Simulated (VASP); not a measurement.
# Mo2Pt (P6/mmm) in VASP: further runs, part 3 of 3

VASP 6.6.1. Earlier steps stand in the parts before.

### Step 6. Relaxation of cell and atoms, PBE

This run uses another cell than the first one, of 15.75 Å³/atom.

File INCAR:

```
SYSTEM = Mo2Pt
  PREC = Accurate
  ENCUT = 600
  EDIFF = 1E-7
  ISMEAR = 0
  SIGMA = 0.1
  LREAL = .FALSE.
  LASPH = .TRUE.
  NELM = 100
  ALGO = Fast
  ISIF = 3
  LWAVE = .FALSE.
  LCHARG = .FALSE.
  GGA = PE
  IBRION = 2
  NSW = 100
  EDIFFG = -0.01
```

File KPOINTS:

```
Automatic mesh
0
G
  12 12 18
  0 0 0
```

File POSCAR:

```
Mo2Pt
1.0
    4.5038661204      0.0000000000      0.0000000000
   -2.2519330602      3.9004624755      0.0000000000
    0.0000000000      0.0000000000      2.6888953782
Mo Pt
2 1
Direct
    0.3333333333      0.6666666667      0.5000000000
    0.6666666667      0.3333333333      0.5000000000
    0.0000000000      0.0000000000      0.0000000000
```

Potentials or basis: VASP PAW PBE potentials, release 64 (Mo_sv, Pt).

On the command line:

```console
$ cat potpaw_PBE.64/Mo_sv/POTCAR potpaw_PBE.64/Pt/POTCAR > POTCAR
$ mpirun -np 1 vasp_std > vasp.out
```

OUTCAR:

```text
SYSTEM = Mo2Pt
   PREC = Accurate
   ENCUT = 600
   EDIFF = 1E-7
   ISMEAR = 0
   LREAL = .FALSE.
   LASPH = .TRUE.
   NELM = 100
   ISIF = 3
   GGA = PE
   IBRION = 2
   NSW = 100
   EDIFFG = -0.01

 ion  position               nearest neighbor table
   1  0.333  0.667  0.500-   2 2.60   2 2.60   2 2.60   3 2.93   3 2.93   3 2.93   3 2.93   3 2.93
                             3 2.93
   2  0.667  0.333  0.500-   1 2.60   1 2.60   1 2.60   3 2.93   3 2.93   3 2.93   3 2.93   3 2.93
                             3 2.93
   3  0.000  0.000  0.000-   1 2.93   2 2.93   1 2.93   2 2.93   1 2.93   1 2.93   2 2.93   2 2.93
                             2 2.93   2 2.93   1 2.93   1 2.93

  LATTYP: Found a hexagonal cell.
 ALAT       =     4.5038661204
 C/A-ratio  =     0.5970193843

  Lattice vectors:

 A1 = (   4.5038661204,   0.0000000000,   0.0000000000)
 A2 = (  -2.2519330602,   3.9004624755,   0.0000000000)
 A3 = (   0.0000000000,   0.0000000000,   2.6888953782)

Analysis of symmetry for initial positions (statically):
=====================================================================
 Subroutine PRICEL returns:
 Original cell was already a primitive cell.

 Routine SETGRP: Setting up the symmetry group for a
 hexagonal supercell.

 Subroutine GETGRP returns: Found 24 space group operations
 (whereof 24 operations were pure point group operations)
 out of a pool of 24 trial point group operations.

The static configuration has the point symmetry D_6h.

Analysis of symmetry for dynamics (positions and initial velocities):
=====================================================================
 Subroutine PRICEL returns:
 Original cell was already a primitive cell.

 Routine SETGRP: Setting up the symmetry group for a
 hexagonal supercell.

 Subroutine GETGRP returns: Found 24 space group operations
 (whereof 24 operations were pure point group operations)
 out of a pool of 24 trial point group operations.

The dynamic configuration has the point symmetry D_6h.

 Subroutine INISYM returns: Found 24 space group operations
 (whereof 24 operations are pure point group operations),
 and found     1 'primitive' translations

----------------------------------------------------------------------------------------

                                     Primitive cell

  volume of cell :      47.2363

  direct lattice vectors                    reciprocal lattice vectors
     4.503866120  0.000000000  0.000000000     0.222031467  0.128189927  0.000000000
    -2.251933060  3.900462475  0.000000000     0.000000000  0.256379854  0.000000000
     0.000000000  0.000000000  2.688895378     0.000000000  0.000000000  0.371899929

  length of vectors
     4.503866120  4.503866120  2.688895378     0.256379854  0.256379854  0.371899929

  position of ions in fractional coordinates (direct lattice)
     0.333333333  0.666666667  0.500000000
     0.666666667  0.333333333  0.500000000
     0.000000000  0.000000000  0.000000000

  ion indices of the primitive-cell ions
   primitive index   ion index
                 1           1
                 2           2
                 3           3
[... 34 lines left out ...]
  0.416667 -0.000000  0.000000      6.000000
[... 16 lines left out ...]
  0.250000 -0.000000  0.055556     12.000000
  0.333333  0.000000  0.055556     12.000000
 [... further k-points ...]
   k-points           NKPTS =    190   k-points in BZ     NKDIM =    190   number of bands    NBANDS=     23
   number of dos      NEDOS =    301   number of ions     NIONS =      3
   total plane-waves  NPLWV =  31104
   dimension x,y,z NGX =    36 NGY =   36 NGZ =   24
   dimension x,y,z NGXF=    72 NGYF=   72 NGZF=   48
   ions per type =               2   1
   NGX,Y,Z   is equivalent  to a cutoff of  13.29, 13.29, 14.84 a.u.
   NGXF,Y,Z  is equivalent  to a cutoff of  26.58, 26.58, 29.68 a.u.
 SYSTEM =  Mo2Pt
   PREC   = accura    normal or accurate (medium, high low for compatibility)
   ISTART =      0    job   : 0-new  1-cont  2-samecut
   ICHARG =      2    charge: 1-file 2-atom 10-const
   ISPIN  =      1    spin polarized calculation?
   LNONCOLLINEAR =      F non collinear calculations
   LSORBIT =      F    spin-orbit coupling
   LASPH  =      T    aspherical Exc in radial PAW
   ENCUT  =  600.0 eV  44.10 Ry    6.64 a.u.   9.00  9.00  5.37*2*pi/ulx,y,z
   NELM   =    100;   NELMIN=  2; NELMDL= -5     # of ELM steps
   EDIFF  = 0.1E-06   stopping-criterion for ELM
   LREAL  =      F    real-space projection
   EDIFFG = -.1E-01   stopping-criterion for IOM
   NSW    =    100    number of steps for IOM
   IBRION =      2    ionic relax: 0-MD 1-quasi-New 2-CG
   NFREE  =      1    steps in history (QN), initial steepest desc. (CG)
   ISIF   =      3    stress and relaxation
   ISYM   =      2    0-nonsym 1-usesym 2-fastsym
   POTIM  = 0.5000    time-step for ionic-motion
   TEBEG  =    0.0;   TEEND  =   0.0 temperature during run
   PSTRESS=    0.0 pullay stress
   NELECT =      38.0000    total number of electrons
   NUPDOWN=      -1.0000    fix difference up-down
   EMIN   =  10.00;   EMAX   =-10.00  energy-range for DOS
   EFERMI =   0.00;   METHOD = LEGACY
   ISMEAR =     0;   SIGMA  =   0.10  broadening in eV -4-tet -1-fermi 0-gaus
   EFERMI_NEDOS =   21; number of points for ismear=-14 and -15
   IALGO  =     68    algorithm
   IMIX   =      4    mixing-type and parameters
     AMIX     =   0.40;   BMIX     =  1.00
     AMIX_MAG =   1.60;   BMIX_MAG =  1.00
  volume/ion in A,a.u.               =      15.75       106.26
  Fermi-wavevector in a.u.,A,eV,Ry     =   1.522571  2.877242 31.541329  2.318222
  Thomas-Fermi vector in A             =   2.631132
   LORBIT       =      0    0 simple, 1 ext, 2 COOP (PROOUT), +10 PAW based schemes
   GGA     = PE    functional components
   LHFCALC =     F    Hartree Fock is set to
   AEXX    =    0.0000 exact exchange contribution
   IVDW    =     0    specifies the selected vdW correction
   LEPSILON=     F    determine dielectric tensor
   LRPA    =     F    only Hartree local field effects (RPA)
 conjugate gradient relaxation of ions
 non-spin polarized calculation
 RMM-DIIS sequential band-by-band and
 Gauss-broadening in eV      SIGMA  =   0.10
  energy-cutoff  :      600.00
  volume of cell :       47.24
 maximum number of plane-waves:      1596
 NGX is ok and might be reduce to    36

--------------------------------------- Ionic step        1  -------------------------------------------

 number of electron      38.0000001 magnetization

 Free energy of the ion-electron system (eV)
  ---------------------------------------------------
  ext. energy  EPLUGINS =         0.00000000
  ---------------------------------------------------
  free energy    TOTEN  =       -27.85299115 eV

  energy without entropy =      -27.84110778  energy(sigma->0) =      -27.84704947

------------------------ aborting loop because EDIFF is reached ----------------------------------------

  FORCE on cell =-STRESS in cart. coord.  units (eV):
  Direction    XX          YY          ZZ          XY          YZ          ZX
  --------------------------------------------------------------------------------------
  -------------------------------------------------------------------------------------
  Total       -0.3543759     -0.3543759      0.9726695      0.0000000      0.0000000      0.0000000
  in kB      -12.0198550    -12.0198550     32.9913736      0.0000000      0.0000000      0.0000000
  external PRESSURE =       2.9838878 kB  Pullay stress =       0.0000000 kB
[... 172 lines left out ...]
--------------------------------------- Ionic step        6  -------------------------------------------

 number of electron      38.0000003 magnetization

 Free energy of the ion-electron system (eV)
  ---------------------------------------------------
  ext. energy  EPLUGINS =         0.00000000
  ---------------------------------------------------
  free energy    TOTEN  =       -27.85781731 eV

  energy without entropy =      -27.84552995  energy(sigma->0) =      -27.85167363

 E-fermi :  11.7603     XC(G=0): -13.2802

 val. band max:       11.7591199062   @ k =   0.0833  -0.0000   0.5000
 cond. band min:      11.7608624168   @ k =   0.4167   0.0833   0.0000
 fundamental gap:      0.0017425106
 Fermi energy:        11.7603059748

 k-point     1 :       0.0000    0.0000    0.0000
  band No.  band energies     occupation
      1     -49.1444      2.00000
      2     -48.8448      2.00000
      3     -23.5511      2.00000
      4     -23.5511      2.00000
      5     -22.7925      2.00000
      6     -22.5775      2.00000
[... 613 lines left out ...]
     22      13.3583      0.00000
     23      14.2653      0.00000

 [... further k-points ...]

------------------------ aborting loop because EDIFF is reached ----------------------------------------

  FORCE on cell =-STRESS in cart. coord.  units (eV):
  Direction    XX          YY          ZZ          XY          YZ          ZX
  --------------------------------------------------------------------------------------
  -------------------------------------------------------------------------------------
  Total       -0.0019559     -0.0019559      0.0176472      0.0000000     -0.0000000      0.0000000
  in kB       -0.0662612     -0.0662612      0.5978516      0.0000000     -0.0000000      0.0000000
  external PRESSURE =       0.1551097 kB  Pullay stress =       0.0000000 kB
[... 18 lines left out ...]
  FREE ENERGIE OF THE ION-ELECTRON SYSTEM (eV)
  ---------------------------------------------------
  free  energy   TOTEN  =       -27.8578173091 eV

  energy  without entropy=      -27.8455299492  energy(sigma->0) =      -27.85167363

 reached required accuracy - stopping structural energy minimisation
```

OSZICAR:

```text
N       E                     dE             d eps       ncg     rms          rms(c)
DAV:   1     0.423576342801E+03    0.42358E+03   -0.25156E+04  8884   0.188E+03
DAV:   2    -0.156337428935E+02   -0.43921E+03   -0.43332E+03  9986   0.512E+02
[... 65 lines left out ...]
RMM:   5    -0.278578188655E+02   -0.49326E-05   -0.50783E-05  9053   0.467E-02    0.170E-02
RMM:   6    -0.278578167108E+02    0.21547E-05   -0.20756E-05  9180   0.310E-02    0.273E-03
RMM:   7    -0.278578172779E+02   -0.56709E-06   -0.50441E-06 10021   0.118E-02    0.220E-03
RMM:   8    -0.278578173812E+02   -0.10335E-06   -0.51784E-07  6400   0.445E-03    0.139E-03
RMM:   9    -0.278578172584E+02    0.12279E-06   -0.98319E-08  5010   0.192E-03    0.218E-04
RMM:  10    -0.278578173091E+02   -0.50683E-07   -0.26555E-08  4313   0.877E-04
   6 F= -.27857817E+02 E0= -.27851674E+02  d E =-.291455E-04
```

CONTCAR:

```text
Mo2Pt
   1.00000000000000
     4.4895443232506409    0.0000000000000000    0.0000000000000000
    -2.2447721616253205    3.8880594353409075    0.0000000000000000
     0.0000000000000000   -0.0000000000000000    2.7093027997082069
  Mo              Pt
     2     1
Direct
     0.3333333332999970    0.6666666667000030    0.5000000000000000
     0.6666666667000030    0.3333333332999970    0.5000000000000000
     0.0000000000000000    0.0000000000000000    0.0000000000000000

  0.00000000E+00  0.00000000E+00  0.00000000E+00
  0.00000000E+00  0.00000000E+00  0.00000000E+00
  0.00000000E+00  0.00000000E+00  0.00000000E+00
```

Run time: 5.7 min. Hardware: 1 thread of Intel Xeon 6975P-C (Granite Rapids), shared host; peak memory 0.38 GiB.

Results:

```yaml
Free_energy: -27.8578 eV
Relaxed_volume: 15.76 Å³/atom
Relaxed_cell: a = 4.490 Å, b = 4.490 Å, c = 2.709 Å, α = 90.00°, β = 90.00°, γ = 120.00°
Space_group_after_relaxing_to_0.1_Å: P6/mmm (No. 191)
Energy_gained_by_relaxing: 1.6 meV/atom
Ionic_steps: 6
Pressure_after_relaxing: 0.0 GPa
Band_gap_on_the_k_mesh: zero (bands 19 and 20 overlap by 1.53 eV)
```

The path:
| step | energy change (eV) | largest force (eV/Å) | pressure (GPa) | volume (Å³) |
| --- | --- | --- | --- | --- |
| 1 | 0.0000 | 0.0000 | 0.30 | 47.24 |
| 2 | -0.0005 | 0.0000 | -0.60 | 47.43 |
| 3 | -0.0048 | 0.0000 | -0.22 | 47.34 |
| 4 | -0.0048 | 0.0000 | -0.20 | 47.33 |
| 5 | -0.0047 | 0.0000 | 0.46 | 47.21 |
| 6 | -0.0048 | 0.0000 | 0.02 | 47.29 |

Final structure:
```
CELL_PARAMETERS angstrom
4.48954 0.00000 0.00000
-2.24477 3.88806 0.00000
0.00000 0.00000 2.70930
ATOMIC_POSITIONS crystal
Mo 0.33333 0.66667 0.50000
Mo 0.66667 0.33333 0.50000
Pt 0.00000 0.00000 0.00000
```

Levels at points of the mesh, in eV from the Fermi level:
| k point | band 15 | band 16 | band 17 | band 18 | band 19 | band 20 | band 21 | band 22 | band 23 |
| --- | --- | --- | --- | --- | --- | --- | --- | --- | --- |
| (0.00, 0.00, 0.00) | -2.31 | -2.19 | -2.09 | -2.09 | -0.69 | -0.69 | 0.91 | 0.91 | 3.42 |
| (0.50, 0.00, 0.00) | -2.65 | -2.36 | -2.18 | -1.99 | 0.02 | 1.06 | 1.13 | 1.45 | 2.69 |
| (0.00, 0.00, 0.50) | -0.82 | -0.82 | -0.01 | -0.01 | 0.06 | 0.06 | 2.06 | 2.26 | 2.26 |
| (0.50, 0.00, 0.50) | -2.67 | -2.10 | -0.80 | 0.30 | 0.31 | 0.44 | 1.69 | 2.47 | 3.89 |

Caveat: spin-orbit coupling is left out, which moves the levels of the heavy elements.

### Step 7. The runs side by side

```tsv
task	cell	k mesh	cutoff (eV)	gap on the mesh (eV)	pressure (GPa)	relaxed volume (Å³/atom)
single point	a = 4.345, b = 4.345, c = 2.762 Å, angles 90.0, 90.0, 120.0°, 3 atoms	6 × 6 × 6	520	none	14.1	-
single point	a = 4.504, b = 4.504, c = 2.689 Å, angles 90.0, 90.0, 120.0°, 3 atoms	6 × 6 × 6	520	none	0.3	-
relaxation of cell and atoms	relaxed from a = 4.345, b = 4.345, c = 2.762 Å, angles 90.0, 90.0, 120.0°, 3 atoms	6 × 6 × 6	600	none	0.0	15.76
single point	a = 4.488, b = 4.488, c = 2.710 Å, angles 90.0, 90.0, 120.0°, 3 atoms	12 × 12 × 18	520	none	0.2	-
relaxation of cell and atoms	relaxed from a = 4.504, b = 4.504, c = 2.689 Å, angles 90.0, 90.0, 120.0°, 3 atoms	12 × 12 × 18	600	none	0.0	15.76
```

Alike in all rows: level PBE; potentials or basis VASP PAW PBE potentials, release 64 (Mo_sv, Pt); no spin polarisation; smearing gaussian 0.1 eV.

Caveats: some runs use coarse meshes; spin-orbit coupling is left out, which moves the levels of the heavy elements.

Absolute energies hang on the potentials; compare differences alone.

The gap in the log of VASP goes by the Fermi energy; the results here count the filled bands.